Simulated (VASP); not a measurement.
Mg15GaO16 (a cell with a defect):

```xyz
64
Lattice="8.4288 0.0000 0.0000 0.0000 8.4288 0.0000 0.0000 0.0000 8.4288" Properties=species:S:1:pos:R:3 pbc="T T T"
O     2.1104    0.0042    8.4273
O     2.1146    0.0253    4.2138
O     2.0981    4.2219    8.4279
O     1.9026    4.4217    4.2137
O     6.3266    8.4212    8.4280
O     6.3646    8.3828    4.2136
O     6.3141    4.2092    8.4281
O     6.2912    4.2053    4.2133
O     0.0059    2.1087    8.4277
O     0.0259    2.1139    4.2137
O     8.4228    6.3256    8.4276
O     8.3841    6.3635    4.2135
O     4.2232    2.0972    8.4276
O     4.4224    1.9012    4.2137
O     4.2105    6.3122    8.4281
O     4.2063    6.2896    4.2137
O     0.0089    0.0074    2.1026
O     0.0088    0.0073    6.3244
O     8.4047    4.2170    2.0969
O     8.4046    4.2162    6.3302
O     4.2178    8.4035    2.0970
O     4.2175    8.4038    6.3301
O     4.2127    4.2113    2.0768
O     4.2129    4.2109    6.3506
O     2.1077    2.1060    2.0700
O     2.1074    2.1065    6.3548
O     2.1037    6.3433    2.0966
O     2.1028    6.3436    6.3303
O     6.3447    2.1022    2.0965
O     6.3450    2.1010    6.3305
O     6.3115    6.3109    2.1019
O     6.3109    6.3103    6.3247
Mg    0.0027    0.0023    8.4283
Mg    0.0015    8.4285    4.2144
Mg    8.4221    4.2180    8.4284
Mg    8.3719    4.2520    4.2136
Mg    4.2194    8.4205    8.4283
Mg    4.2545    8.3708    4.2141
Mg    4.2030    4.2029    8.4272
Mg    2.1158    2.1152    8.4276
Mg    2.1008    6.3268    8.4279
Mg    2.0664    6.3777    4.2136
Mg    6.3277    2.1007    8.4284
Mg    6.3787    2.0651    4.2131
Mg    6.3172    6.3158    8.4286
Mg    6.3203    6.3184    4.2134
Mg    2.1117    0.0012    2.0905
Mg    2.1107    0.0012    6.3373
Mg    2.0769    4.2414    2.1217
Mg    2.0775    4.2417    6.3052
Mg    6.3303    8.4175    2.1056
Mg    6.3306    8.4179    6.3216
Mg    6.3181    4.2072    2.0907
Mg    6.3188    4.2087    6.3370
Mg    0.0029    2.1094    2.0904
Mg    0.0017    2.1099    6.3369
Mg    8.4189    6.3299    2.1057
Mg    8.4195    6.3296    6.3223
Mg    4.2412    2.0764    2.1212
Mg    4.2438    2.0761    6.3066
Mg    4.2093    6.3169    2.0901
Mg    4.2099    6.3183    6.3368
Ga    4.1356    4.1352    4.2133
Ga    2.1855    2.1834    4.2154
```

Base run:

```yaml
Program: VASP 6.6.1
Functional: PBEsol
Potentials_or_basis: VASP PAW PBE potentials, release 64 (O, Mg, Ga_d)
Cutoff: 520 eV
k_mesh: 1 × 1 × 1, shifted
Occupations: fermi-dirac, width 0.05 eV
Spin: no spin polarisation
```

Its results: band gap on the k mesh 0.86 eV; pressure 2.3 GPa; largest force 0.064 eV/Å.

The run is repeated on the same cell with these changes: functional from PBEsol to HSE06. What comes out?

Band gap on the k mesh 1.69 eV; pressure 1.0 GPa; largest force 0.439 eV/Å.

Caveats: the PAW data sets were made with another functional, which shifts forces and pressure a little.

A k mesh can miss the band edges.

Wall time of the runs with 64 atoms in the input: PBEsol single point, 3.2 min; HSE06 single point, 16 min. They ran on one MPI rank of AMD EPYC 9R45 (Zen 5). Launch command: `mpirun -np 1 vasp_std > vasp.out`. The times give a sense of scale, and aren't a controlled comparison. The hosts were shared with other jobs.
